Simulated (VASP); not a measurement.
# HfB3N (Pm-3m) in VASP: single point with PBE

Aim: the single point of HfB3N with PBE.

Everything below comes from runs of VASP 6.6.1. Logs are shortened: lines on timing, memory, paths and dates and some standing lists are left out, and cuts for length are marked.

### 1 The cell of the first run

Symmetry: Pm-3m, No. 221, cubic system. The conventional cell has a = 3.615 Å, b = 3.615 Å, c = 3.615 Å, α = 90.00°, β = 90.00°, γ = 90.00°. Hf (site symmetry m-3m) has 12 B at 2.56 Å and 8 N at 3.13 Å within 3.4 Å. Within 2.4 Å of B (site symmetry 4/mmm) lie 2 N at 1.81 Å. N (site symmetry m-3m) has 6 B at 1.81 Å within 2.4 Å.

The cell was generated, and may not be a known phase.

### 2 Single point, PBE

Input file INCAR:

```
PREC = Accurate ; ENCUT = 600
EDIFF = 1E-6 ; ISMEAR = 0
SIGMA = 0.1 ; LREAL = False
LASPH = True ; NELM = 120
ALGO = Normal ; ISIF = 2
LWAVE = False ; LCHARG = False
GGA = PE ; NBANDS = 20
GGA_COMPAT = False
```

Input file KPOINTS:

```
Automatic mesh
0
Gamma
  10 10 10
```

Input file POSCAR:

```
HfB3N
1.0
    3.6149307788      0.0000000000      0.0000000000
    0.0000000000      3.6149307788      0.0000000000
    0.0000000000      0.0000000000      3.6149307788
Hf B N
1 3 1
Direct
    0.0000000000      0.0000000000      0.0000000000
    0.5000000000      0.5000000000      0.0000000000
    0.5000000000      0.0000000000      0.5000000000
    0.0000000000      0.5000000000      0.5000000000
    0.5000000000      0.5000000000      0.5000000000
```

Potentials or basis: VASP PAW PBE potentials, release 64 (Hf_pv, B, N).

On the command line:

```bash
cat potpaw_PBE.64/Hf_pv/POTCAR potpaw_PBE.64/B/POTCAR potpaw_PBE.64/N/POTCAR > POTCAR
mpirun -np 1 vasp_std > vasp.out
```

OUTCAR:

```text
PREC = Accurate
   ENCUT = 600
   EDIFF = 1E-6
   ISMEAR = 0
   LREAL = False
   LASPH = True
   NELM = 120
   ISIF = 2
   GGA = PE

 ion  position               nearest neighbor table
   1  0.000  0.000  0.000-   2 2.56   3 2.56   4 2.56   3 2.56   4 2.56   2 2.56   4 2.56   4 2.56
                             2 2.56   3 2.56   3 2.56   2 2.56
   2  0.500  0.500  0.000-   5 1.81   5 1.81   1 2.56   1 2.56   1 2.56   1 2.56
   3  0.500  0.000  0.500-   5 1.81   5 1.81   1 2.56   1 2.56   1 2.56   1 2.56
   4  0.000  0.500  0.500-   5 1.81   5 1.81   1 2.56   1 2.56   1 2.56   1 2.56
   5  0.500  0.500  0.500-   2 1.81   3 1.81   4 1.81   2 1.81   3 1.81   4 1.81

  LATTYP: Found a simple cubic cell.
 ALAT       =     3.6149307788

  Lattice vectors:

 A1 = (   3.6149307788,   0.0000000000,   0.0000000000)
 A2 = (   0.0000000000,   3.6149307788,   0.0000000000)
 A3 = (   0.0000000000,   0.0000000000,   3.6149307788)

Analysis of symmetry for initial positions (statically):
=====================================================================
 Subroutine PRICEL returns:
 Original cell was already a primitive cell.

 Routine SETGRP: Setting up the symmetry group for a
 simple cubic supercell.

 Subroutine GETGRP returns: Found 48 space group operations
 (whereof 48 operations were pure point group operations)
 out of a pool of 48 trial point group operations.

The static configuration has the point symmetry O_h .

Analysis of symmetry for dynamics (positions and initial velocities):
=====================================================================
 Subroutine PRICEL returns:
 Original cell was already a primitive cell.

 Routine SETGRP: Setting up the symmetry group for a
 simple cubic supercell.

 Subroutine GETGRP returns: Found 48 space group operations
 (whereof 48 operations were pure point group operations)
 out of a pool of 48 trial point group operations.

The dynamic configuration has the point symmetry O_h .

 Subroutine INISYM returns: Found 48 space group operations
 (whereof 48 operations are pure point group operations),
 and found     1 'primitive' translations

----------------------------------------------------------------------------------------

                                     Primitive cell

  volume of cell :      47.2389

  direct lattice vectors                    reciprocal lattice vectors
[... 94 lines left out ...]
   LREAL  =      F    real-space projection
   EDIFFG = 0.1E-04   stopping-criterion for IOM
   NSW    =      0    number of steps for IOM
   IBRION =     -1    ionic relax: 0-MD 1-quasi-New 2-CG
   NFREE  =      0    steps in history (QN), initial steepest desc. (CG)
   ISIF   =      2    stress and relaxation
   ISYM   =      2    0-nonsym 1-usesym 2-fastsym
   POTIM  = 0.5000    time-step for ionic-motion
   TEBEG  =    0.0;   TEEND  =   0.0 temperature during run
   PSTRESS=    0.0 pullay stress
   NELECT =      24.0000    total number of electrons
   NUPDOWN=      -1.0000    fix difference up-down
   EMIN   =  10.00;   EMAX   =-10.00  energy-range for DOS
   EFERMI =   0.00;   METHOD = LEGACY
   ISMEAR =     0;   SIGMA  =   0.10  broadening in eV -4-tet -1-fermi 0-gaus
   EFERMI_NEDOS =   21; number of points for ismear=-14 and -15
   IALGO  =     38    algorithm
   IMIX   =      4    mixing-type and parameters
     AMIX     =   0.40;   BMIX     =  1.00
     AMIX_MAG =   1.60;   BMIX_MAG =  1.00
  volume/ion in A,a.u.               =       9.45        63.76
  Fermi-wavevector in a.u.,A,eV,Ry     =   1.306307  2.468562 23.217499  1.706438
  Thomas-Fermi vector in A             =   2.437118
   LORBIT       =      0    0 simple, 1 ext, 2 COOP (PROOUT), +10 PAW based schemes
   GGA     = PE    functional components
   LHFCALC =     F    Hartree Fock is set to
   AEXX    =    0.0000 exact exchange contribution
   IVDW    =     0    specifies the selected vdW correction
   LEPSILON=     F    determine dielectric tensor
   LRPA    =     F    only Hartree local field effects (RPA)
 non-spin polarized calculation
 Gauss-broadening in eV      SIGMA  =   0.10
  energy-cutoff  :      600.00
  volume of cell :       47.24
 maximum number of plane-waves:      1600
 NGX is ok and might be reduce to    30

 number of electron      24.0000000 magnetization

 Free energy of the ion-electron system (eV)
  ---------------------------------------------------
  ext. energy  EPLUGINS =         0.00000000
  ---------------------------------------------------
  free energy    TOTEN  =       -32.12107947 eV

  energy without entropy =      -32.11117554  energy(sigma->0) =      -32.11612751

 E-fermi :   6.8491     XC(G=0): -12.2367

 val. band max:        6.8065911185   @ k =   0.5000   0.3000   0.1000
 cond. band min:       6.8619142822   @ k =   0.5000   0.3000   0.0000
 fundamental gap:      0.0553231637
 Fermi energy:         6.8490937536

 k-point     1 :       0.0000    0.0000    0.0000
  band No.  band energies     occupation
      1     -23.2921      2.00000
      2     -23.2921      2.00000
      3     -23.2921      2.00000
      4     -11.4410      2.00000
      5      -1.0413      2.00000
      6      -1.0413      2.00000
[... 541 lines left out ...]
     19      13.2022      0.00000
     20      14.4246      0.00000

 [... further k-points ...]

------------------------ aborting loop because EDIFF is reached ----------------------------------------

  FORCE on cell =-STRESS in cart. coord.  units (eV):
  Direction    XX          YY          ZZ          XY          YZ          ZX
  --------------------------------------------------------------------------------------
  -------------------------------------------------------------------------------------
  Total       -0.0580496     -0.0580496     -0.0580496     -0.0000000      0.0000000      0.0000000
  in kB       -1.9688360     -1.9688360     -1.9688360     -0.0000000      0.0000000      0.0000000
  external PRESSURE =      -1.9688360 kB  Pullay stress =       0.0000000 kB

 VOLUME and BASIS-vectors are now :
 -----------------------------------------------------------------------------
  energy-cutoff  :      600.00
  volume of cell :       47.24
      direct lattice vectors                 reciprocal lattice vectors
     3.614930779  0.000000000  0.000000000     0.276630470  0.000000000  0.000000000
     0.000000000  3.614930779  0.000000000     0.000000000  0.276630470  0.000000000
     0.000000000  0.000000000  3.614930779     0.000000000  0.000000000  0.276630470

 POSITION                                       TOTAL-FORCE (eV/Angst)
 -----------------------------------------------------------------------------------
      0.00000      0.00000      0.00000         0.000000      0.000000      0.000000
      1.80747      1.80747      0.00000         0.000000      0.000000      0.000000
      1.80747      0.00000      1.80747         0.000000      0.000000      0.000000
      0.00000      1.80747      1.80747         0.000000      0.000000      0.000000
      1.80747      1.80747      1.80747         0.000000      0.000000      0.000000
 -----------------------------------------------------------------------------------
    total drift:                                0.000000      0.000000      0.000000

  FREE ENERGIE OF THE ION-ELECTRON SYSTEM (eV)
  ---------------------------------------------------
  free  energy   TOTEN  =       -32.1210794661 eV

  energy  without entropy=      -32.1111755442  energy(sigma->0) =      -32.11612751
```

Wall time 1.8 min (1 thread of Intel Xeon 8481C, shared host); peak memory 0.21 GiB.

What came out:

* Free energy: -32.1211 eV
* Pressure: -0.2 GPa
* Band gap on the k mesh: zero (bands 12 and 13 overlap by 3.49 eV)

Caveat: spin-orbit coupling is left out, which moves the levels of the heavy elements.

The gap in the log of VASP goes by the Fermi energy; the results here count the filled bands.